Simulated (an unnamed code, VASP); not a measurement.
**One calculation of La, two programs**

File INCAR:

```
PREC = Accurate
ENCUT = 600
EDIFF = 1E-6
ISMEAR = -1
SIGMA = 0.15
LREAL = False
LASPH = True
NELM = 80
ALGO = Fast
ISIF = 3
LWAVE = False
LCHARG = False
GGA = PS
IBRION = 2
NSW = 80
EDIFFG = -0.001
```

KPOINTS

```
regular mesh
0
Gamma
  12 12 4
```

File POSCAR:

```
La
1.0
    3.6553306828      0.0000000000      0.0000000000
   -1.8276653414      3.1656092305      0.0000000000
    0.0000000000      0.0000000000     11.7513492951
La
4
Direct
    0.0000000000      0.0000000000      0.0000000000
    0.0000000000      0.0000000000      0.5000000000
    0.3333333333      0.6666666667      0.2500000000
    0.6666666667      0.3333333333      0.7500000000
```

Input for the unnamed code:

```yaml
crystal:
  lattice:
    - [3.6553306828, 0.0, 0.0]
    - [-1.8276653414, 3.1656092305, 0.0]
    - [0.0, 0.0, 11.7513492951]
  atoms:
    - { symbol: La, position: [0.0, 0.0, 0.0] }
    - { symbol: La, position: [0.0, 0.0, 0.5] }
    - { symbol: La, position: [0.3333333333, 0.6666666667, 0.25] }
    - { symbol: La, position: [0.6666666667, 0.3333333333, 0.75] }
basis:
  ecutwfc: 420
kpoints:
  mp_grid: { grid: [12, 12, 4] }
hamiltonian:
  xc: pbesol
  pseudopotentials: { kind: paw, paw: { folder: soft_1 } }
scf:
  occupations: { method: fermi_dirac, width: 0.15 }
output:
  forces: true
  stress: true
  eigenvalues: true
  write_density: true
  write_potential: true
  elf: true
  volumetric_format: npy
relax:
  adjacent_minimum: "off"
  f_tol: 0.001
  max_steps: 60
  cell: { stress_tol: 0.01 }
```

Alike in both runs: task relaxation of cell and atoms; functional PBEsol; k mesh 12 × 12 × 4; occupations fermi-dirac, width 0.15 eV; no spin polarisation.

|  | VASP | unnamed code |
| --- | --- | --- |
| version | VASP 6.6.1 | unnamed code |
| potentials or method | VASP PAW PBE potentials, release 64 (La) | scalar-relativistic, plane waves, PAW |
| plane-wave cutoff (eV) | 600 | 420 |
| valence electrons in the cell | 44 | 44 |

The unnamed code gave:

- gap on the k mesh at the Fermi level, each at its own relaxed structure (eV): none
- relaxed volume (Å³/atom): 34.27
- relaxed length of the cell vector where the two differ most in proportion (Å): 3.663

Estimate VASP's values.

gap on the k mesh at the Fermi level, each at its own relaxed structure (eV): none; relaxed volume (Å³/atom): 34.35; relaxed length of the cell vector where the two differ most in proportion (Å): 3.667.

VASP's potentials were made for PBE, not for PBEsol, and the unnamed code warns of the same on its side. A gap of «none» marks a metal or a gap that the smearing closes.

Neither program's run includes spin-orbit coupling.

Cost of the runs:

- unnamed code: 9.2 s of wall time on 8 threads of an AMD EPYC 7R43 (Zen 3), started by `dft run input.yaml --threads 8 --pin off --max-ram 22528MiB --backend cpu --events-out ev --progress --plain --runs-dir out`.

Each run was timed once on a shared host, so it is rough. The unnamed code's time covers its whole relaxation, of 4 steps. The unnamed code was a development build.
